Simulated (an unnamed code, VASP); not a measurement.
# One calculation of VB2Ir2F, two programs

Contents of INCAR:

```
PREC     = Accurate       # precision mode
ENCUT    = 520            # plane-wave cutoff, eV
EDIFF    = 1E-7           # SCF threshold, eV
ISMEAR   = -5             # smearing method
SIGMA    = 0.1            # smearing width, eV
LREAL    = False          # projectors in reciprocal space
LASPH    = True           # aspherical terms in the spheres
NELM     = 150            # most SCF steps
ALGO     = Normal         # electronic algorithm
ISIF     = 2              # what is computed and relaxed
LWAVE    = False          # write WAVECAR
LCHARG   = True           # write CHGCAR
LMAXMIX  = 4              # l up to which the mixer works
LDAU     = True           # DFT+U
LDAUTYPE = 2            
LDAUL    = 2 -1 -1 2      # shell
LDAUU    = 3.8 0 0 5.9    # U, eV
LDAUJ    = 0 0 0 0      
LDAUPRINT= 1            
GGA      = PE             # functional
LELF     = True           # ELF
LVHAR    = True         
NBANDS   = 31             # bands
```

File KPOINTS:

```
Automatic mesh
0
Gamma
  6 6 6
```

Contents of POSCAR:

```
VB2Ir2F
1.0
    0.0000000000      3.5755120200      0.0000000000
    3.5755120200      0.0000000000      0.0000000000
    1.7877555100      1.7877555100     -4.8105450600
Ir F B V
2 1 2 1
Direct
    0.7500000000      0.2500000000      0.5000000000
    0.2500000000      0.7500000000      0.5000000000
    0.0000000000      0.0000000000      0.0000000000
    0.1450000000      0.1450000000      0.7100000000
    0.8550000000      0.8550000000      0.2900000000
    0.5000000000      0.5000000000      0.0000000000
```

Input for the unnamed code:

```yaml
crystal:
  lattice:
    - [0.0, 3.57551202, 0.0]
    - [3.57551202, 0.0, 0.0]
    - [1.78775551, 1.78775551, -4.81054506]
  atoms:
    - { symbol: Ir, position: [0.75, 0.25, 0.5] }
    - { symbol: Ir, position: [0.25, 0.75, 0.5] }
    - { symbol: F, position: [0.0, 0.0, 0.0] }
    - { symbol: B, position: [0.145, 0.145, 0.71] }
    - { symbol: B, position: [0.855, 0.855, 0.29] }
    - { symbol: V, position: [0.5, 0.5, 0.0] }
kpoints:
  mp_grid: { grid: [6, 6, 6], shift: [0, 0, 0] }
magnetization:
  spin_polarized: false
scf:
  occupations: { method: tetrahedron }
  lower_state_search: "off"
  max_iter: 200
hamiltonian:
  pseudopotentials: { kind: paw }
  xc: pbe
  hubbard:
    projectors: all-electron-atomic
    sites: [{ species: Ir, l: d, u_eff: 3.8 }, { species: V, l: d, u_eff: 5.9 }]
basis:
  ecutwfc: 420
  fft_grid_basis: typed
output:
  forces: true
  stress: true
  eigenvalues: true
  bader: true
  populations: true
  elf: true
  write_potential: true
  volumetric_format: npy
  dos:
    e_range: [-12, 8]
    de: 0.05
    projected: { site_lists: { B: [B], F: [F], Ir: [Ir], V: [V] } }
checkpoint:
  read: saved_state
```

Alike in both runs: task single point; functional PBE; k mesh 6 × 6 × 6; occupations tetrahedron; no spin polarisation; Hubbard terms Ir d U = 3.8 eV, V d U = 5.9 eV.

```csv
,VASP,unnamed code
version,VASP 6.6.1,unnamed code
potentials or method,"VASP PAW PBE potentials, release 64 (Ir, F, B, V_sv)",PAW plane waves
plane-wave cutoff (eV),520,420
valence electrons in the cell,44,60
```

|  | VASP | unnamed code | unnamed code less VASP |
| --- | --- | --- | --- |
| rms of the force components (eV/Å) | 1.177 | 1.164 | -0.0136 |

The programs project onto different local orbitals, so the same U acts differently, and such runs can settle in different states. Atom by atom the forces differ by 0.123 eV/Å (rms over components). VASP's potentials hold 44 valence electrons a cell and the unnamed code's 60, so a difference there can come from the potentials and not from the codes. The unnamed code's warnings: band table not solved further, filled band counts differ across k points, product built on unsolved table, structure snapped to symmetry, tetrahedron derivatives may miss energy slope.

Neither program's run includes spin-orbit coupling.
